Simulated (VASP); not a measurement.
# HfO2 (Fm-3m) in VASP: electric field gradients with PBE

Aim: the electric field gradients of HfO2 with PBE.

Everything below comes from runs of VASP 6.6.1. Logs are shortened: lines on timing, memory, paths and dates and some standing lists are left out, and cuts for length are marked.

### 1 The cell of the first run

Symmetry: Fm-3m, No. 225, cubic system. The conventional cell has a = 5.115 Å, b = 5.115 Å, c = 5.115 Å, α = 90.00°, β = 90.00°, γ = 90.00°. Within 2.9 Å of Hf (site symmetry m-3m) lie 8 O at 2.21 Å. O (site symmetry -43m) has 4 Hf at 2.21 Å and 6 O at 2.56 Å within 2.9 Å.

### 2 Electric field gradients, PBE

File INCAR:

```
SYSTEM = HfO2
ALGO = Normal
EDIFF = 1E-8
ENCUT = 520
GGA = PE
GGA_COMPAT = .False.
ISIF = 2
ISMEAR = -1
LASPH = .True.
LCHARG = .False.
LEFG = .True.
LREAL = .False.
LWAVE = .False.
NBANDS = 18
NELM = 120
PREC = Accurate
SIGMA = 0.01
```

File KPOINTS:

```
k-points
0
Gamma
  8 8 8
  0 0 0
```

File POSCAR:

```
HfO2
1.0
    0.0000000000      2.5575000000      2.5575000000
    2.5575000000      0.0000000000      2.5575000000
    2.5575000000      2.5575000000      0.0000000000
Hf O
1 2
Direct
    0.0000000000      0.0000000000      0.0000000000
    0.2500000000      0.2500000000      0.2500000000
    0.7500000000      0.7500000000      0.7500000000
```

Potentials or basis: VASP PAW PBE potentials, release 64 (Hf_pv, O).

Launch:

```
$ cat potpaw_PBE.64/Hf_pv/POTCAR potpaw_PBE.64/O/POTCAR > POTCAR
$ mpirun -np 1 vasp_std > vasp.out
```

OUTCAR:

```text
SYSTEM = HfO2
   EDIFF = 1E-8
   ENCUT = 520
   GGA = PE
   ISIF = 2
   ISMEAR = -1
   LASPH = .True.
   LREAL = .False.
   NELM = 120
   PREC = Accurate

 ion  position               nearest neighbor table
   1  0.000  0.000  0.000-   3 2.21   3 2.21   3 2.21   2 2.21   3 2.21   2 2.21   2 2.21   2 2.21

   2  0.250  0.250  0.250-   1 2.21   1 2.21   1 2.21   1 2.21
   3  0.750  0.750  0.750-   1 2.21   1 2.21   1 2.21   1 2.21

  LATTYP: Found a face centered cubic cell.
 ALAT       =     5.1150000000

  Lattice vectors:

 A1 = (   0.0000000000,   2.5575000000,   2.5575000000)
 A2 = (   2.5575000000,   0.0000000000,   2.5575000000)
 A3 = (   2.5575000000,   2.5575000000,   0.0000000000)

Analysis of symmetry for initial positions (statically):
=====================================================================
 Subroutine PRICEL returns:
 Original cell was already a primitive cell.

 Routine SETGRP: Setting up the symmetry group for a
 face centered cubic supercell.

 Subroutine GETGRP returns: Found 48 space group operations
 (whereof 48 operations were pure point group operations)
 out of a pool of 48 trial point group operations.

The static configuration has the point symmetry O_h .

Analysis of symmetry for dynamics (positions and initial velocities):
=====================================================================
 Subroutine PRICEL returns:
 Original cell was already a primitive cell.

 Routine SETGRP: Setting up the symmetry group for a
 face centered cubic supercell.

 Subroutine GETGRP returns: Found 48 space group operations
 (whereof 48 operations were pure point group operations)
 out of a pool of 48 trial point group operations.

The dynamic configuration has the point symmetry O_h .

 Subroutine INISYM returns: Found 48 space group operations
 (whereof 48 operations are pure point group operations),
 and found     1 'primitive' translations

----------------------------------------------------------------------------------------

                                     Primitive cell

  volume of cell :      33.4562

  direct lattice vectors                    reciprocal lattice vectors
     0.000000000  2.557500000  2.557500000    -0.195503421  0.195503421  0.195503421
     2.557500000  0.000000000  2.557500000     0.195503421 -0.195503421  0.195503421
     2.557500000  2.557500000  0.000000000     0.195503421  0.195503421 -0.195503421

  length of vectors
     3.616851186  3.616851186  3.616851186     0.338621859  0.338621859  0.338621859

  position of ions in fractional coordinates (direct lattice)
     0.000000000  0.000000000  0.000000000
     0.250000000  0.250000000  0.250000000
     0.750000000  0.750000000  0.750000000

  ion indices of the primitive-cell ions
   primitive index   ion index
                 1           1
                 2           2
                 3           3

----------------------------------------------------------------------------------------

 KPOINTS: k-points

Automatic generation of k-mesh.
 Grid dimensions read from file:
 generate k-points for:    8    8    8

 Generating k-lattice:

  Cartesian coordinates                     Fractional coordinates (reciprocal lattice)
    -0.024437928  0.024437928  0.024437928     0.125000000  0.000000000  0.000000000
     0.024437928 -0.024437928  0.024437928     0.000000000  0.125000000  0.000000000
     0.024437928  0.024437928 -0.024437928     0.000000000  0.000000000  0.125000000

  Length of vectors
     0.042327732  0.042327732  0.042327732

  Shift w.r.t. Gamma in fractional coordinates (k-lattice)
     0.000000000  0.000000000  0.000000000

 Subroutine IBZKPT returns following result:
 ===========================================

 Found     29 irreducible k-points:

 Following reciprocal coordinates:
            Coordinates               Weight
  0.000000  0.000000  0.000000      1.000000
  0.125000  0.000000  0.000000      8.000000
  0.250000  0.000000  0.000000      8.000000
  0.375000  0.000000  0.000000      8.000000
  0.500000  0.000000  0.000000      4.000000
  0.125000  0.125000  0.000000      6.000000
[... 16 lines left out ...]
  0.500000  0.250000  0.125000     48.000000
 -0.375000  0.250000  0.125000     24.000000
 [... further k-points ...]
   k-points           NKPTS =     29   k-points in BZ     NKDIM =     29   number of bands    NBANDS=     18
   number of dos      NEDOS =    301   number of ions     NIONS =      3
   total plane-waves  NPLWV =  21952
   dimension x,y,z NGX =    28 NGY =   28 NGZ =   28
   dimension x,y,z NGXF=    56 NGYF=   56 NGZF=   56
   ions per type =               1   2
   NGX,Y,Z   is equivalent  to a cutoff of  12.87, 12.87, 12.87 a.u.
   NGXF,Y,Z  is equivalent  to a cutoff of  25.74, 25.74, 25.74 a.u.
 SYSTEM =  HfO2
   PREC   = accura    normal or accurate (medium, high low for compatibility)
   ISTART =      0    job   : 0-new  1-cont  2-samecut
   ICHARG =      2    charge: 1-file 2-atom 10-const
   ISPIN  =      1    spin polarized calculation?
   LNONCOLLINEAR =      F non collinear calculations
   LSORBIT =      F    spin-orbit coupling
   LASPH  =      T    aspherical Exc in radial PAW
   ENCUT  =  520.0 eV  38.22 Ry    6.18 a.u.   6.72  6.72  6.72*2*pi/ulx,y,z
   NELM   =    120;   NELMIN=  2; NELMDL= -5     # of ELM steps
   EDIFF  = 0.1E-07   stopping-criterion for ELM
   LREAL  =      F    real-space projection
   EDIFFG = 0.1E-06   stopping-criterion for IOM
   NSW    =      0    number of steps for IOM
   IBRION =     -1    ionic relax: 0-MD 1-quasi-New 2-CG
   NFREE  =      0    steps in history (QN), initial steepest desc. (CG)
   ISIF   =      2    stress and relaxation
   ISYM   =      2    0-nonsym 1-usesym 2-fastsym
   POTIM  = 0.5000    time-step for ionic-motion
   TEBEG  =    0.0;   TEEND  =   0.0 temperature during run
   PSTRESS=    0.0 pullay stress
   NELECT =      22.0000    total number of electrons
   NUPDOWN=      -1.0000    fix difference up-down
   EMIN   =  10.00;   EMAX   =-10.00  energy-range for DOS
   EFERMI =   0.00;   METHOD = LEGACY
   ISMEAR =    -1;   SIGMA  =   0.01  broadening in eV -4-tet -1-fermi 0-gaus
   EFERMI_NEDOS =   21; number of points for ismear=-14 and -15
   IALGO  =     38    algorithm
   IMIX   =      4    mixing-type and parameters
     AMIX     =   0.40;   BMIX     =  1.00
     AMIX_MAG =   1.60;   BMIX_MAG =  1.00
  volume/ion in A,a.u.               =      11.15        75.26
  Fermi-wavevector in a.u.,A,eV,Ry     =   1.423607  2.690227 27.574337  2.026657
  Thomas-Fermi vector in A             =   2.544186
   LORBIT       =      0    0 simple, 1 ext, 2 COOP (PROOUT), +10 PAW based schemes
   GGA     = PE    functional components
   LHFCALC =     F    Hartree Fock is set to
   AEXX    =    0.0000 exact exchange contribution
   IVDW    =     0    specifies the selected vdW correction
   LEPSILON=     F    determine dielectric tensor
   LRPA    =     F    only Hartree local field effects (RPA)
 non-spin polarized calculation
  energy-cutoff  :      520.00
  volume of cell :       33.46
 maximum number of plane-waves:       934
   NGX = 13   NGY = 13   NGZ = 13

 number of electron      21.9999993 magnetization

 Free energy of the ion-electron system (eV)
  ---------------------------------------------------
  ext. energy  EPLUGINS =         0.00000000
  ---------------------------------------------------
  free energy    TOTEN  =       -30.23355826 eV

  energy without entropy =      -30.23355826  energy(sigma->0) =      -30.23355826

 E-fermi :   4.2576     XC(G=0): -11.6973

 val. band max:        4.0546786572   @ k =   0.5000   0.5000   0.0000
 cond. band min:       7.7840863945   @ k =   0.5000   0.5000   0.0000
 fundamental gap:      3.7294077373
 Fermi energy:         4.2576178203

 k-point     1 :       0.0000    0.0000    0.0000
  band No.  band energies     occupation
      1     -25.7560      2.00000
      2     -25.7560      2.00000
      3     -25.7560      2.00000
      4     -14.5139      2.00000
      5     -11.6117      2.00000
      6      -1.1272      2.00000
[... 10 lines left out ...]
     17      14.1456      0.00000
     18      17.3891      0.00000
[... 463 lines left out ...]
 k-point    24 :      -0.3750    0.2500    0.1250
  band No.  band energies     occupation
      1     -26.0846      2.00000
      2     -25.9090      2.00000
      3     -25.8246      2.00000
      4     -12.9925      2.00000
      5     -12.4904      2.00000
      6      -0.6426      2.00000
[... 10 lines left out ...]
     17      14.8771      0.00000
     18      16.7355      0.00000

 [... further k-points ...]
[... 5 lines left out ...]
  --------------------------------------------------------------------------------------
  -------------------------------------------------------------------------------------
  Total       -1.2523431     -1.2523431     -1.2523431     -0.0000000      0.0000000     -0.0000000
  in kB      -59.9731661    -59.9731661    -59.9731661     -0.0000000      0.0000000     -0.0000000
  external PRESSURE =     -59.9731661 kB  Pullay stress =       0.0000000 kB

 VOLUME and BASIS-vectors are now :
 -----------------------------------------------------------------------------
  energy-cutoff  :      520.00
  volume of cell :       33.46
      direct lattice vectors                 reciprocal lattice vectors
     0.000000000  2.557500000  2.557500000    -0.195503421  0.195503421  0.195503421
     2.557500000  0.000000000  2.557500000     0.195503421 -0.195503421  0.195503421
     2.557500000  2.557500000  0.000000000     0.195503421  0.195503421 -0.195503421

 POSITION                                       TOTAL-FORCE (eV/Angst)
 -----------------------------------------------------------------------------------
      0.00000      0.00000      0.00000         0.000000     -0.000000      0.000000
      1.27875      1.27875      1.27875        -0.000000     -0.000000     -0.000000
      3.83625      3.83625      3.83625         0.000000      0.000000      0.000000
 -----------------------------------------------------------------------------------
    total drift:                                0.000000      0.000000      0.000000

  FREE ENERGIE OF THE ION-ELECTRON SYSTEM (eV)
  ---------------------------------------------------
  free  energy   TOTEN  =       -30.2335582621 eV

  energy  without entropy=      -30.2335582621  energy(sigma->0) =      -30.23355826

 Electric field gradients (V/A^2)
---------------------------------------------------------------------
 ion       V_xx      V_yy      V_zz      V_xy      V_xz      V_yz
---------------------------------------------------------------------
   1      -0.000     0.000     0.000    -0.000    -0.000    -0.000
   2      -0.000     0.000     0.000    -0.001    -0.001    -0.001
   3      -0.000     0.000     0.000    -0.001    -0.001    -0.001
---------------------------------------------------------------------

 Electric field gradients after diagonalization (V/A^2)
 (convention: |V_zz| > |V_xx| > |V_yy|)
----------------------------------------------------------------------
 ion       V_xx      V_yy      V_zz     asymmetry (V_yy - V_xx)/ V_zz
----------------------------------------------------------------------
   1       0.000     0.000    -0.000       0.000
   2       0.001     0.001    -0.002       0.000
   3       0.001     0.001    -0.002       0.000
----------------------------------------------------------------------

           NMR quadrupolar parameters

 Cq : quadrupolar parameter    Cq=e*Q*V_zz/h
 eta: asymmetry parameters     (V_yy - V_xx)/ V_zz
 Q  : nuclear electric quadrupole moment in mb (millibarn)
----------------------------------------------------------------------
 ion       Cq(MHz)       eta       Q (mb)
----------------------------------------------------------------------
   1      -0.000       0.000       1.000
   2      -0.000       0.000       1.000
   3      -0.000       0.000       1.000
----------------------------------------------------------------------
```

It used 20 s of CPU time on 1 thread of Intel(R) Xeon(R) Processor (Emerald Rapids), with other jobs on the host.

What came out:

```yaml
Free_energy: -30.2336 eV
Pressure: -6.0 GPa
Band_gap_on_the_k_mesh: 3.73 eV
Largest_electric_field_gradient_by_atom: under 0.05 V/Å² on every atom
```

Caveat: the cell stands under tension; spin-orbit coupling is left out, which moves the levels of the heavy elements. A k mesh can miss the band edges.
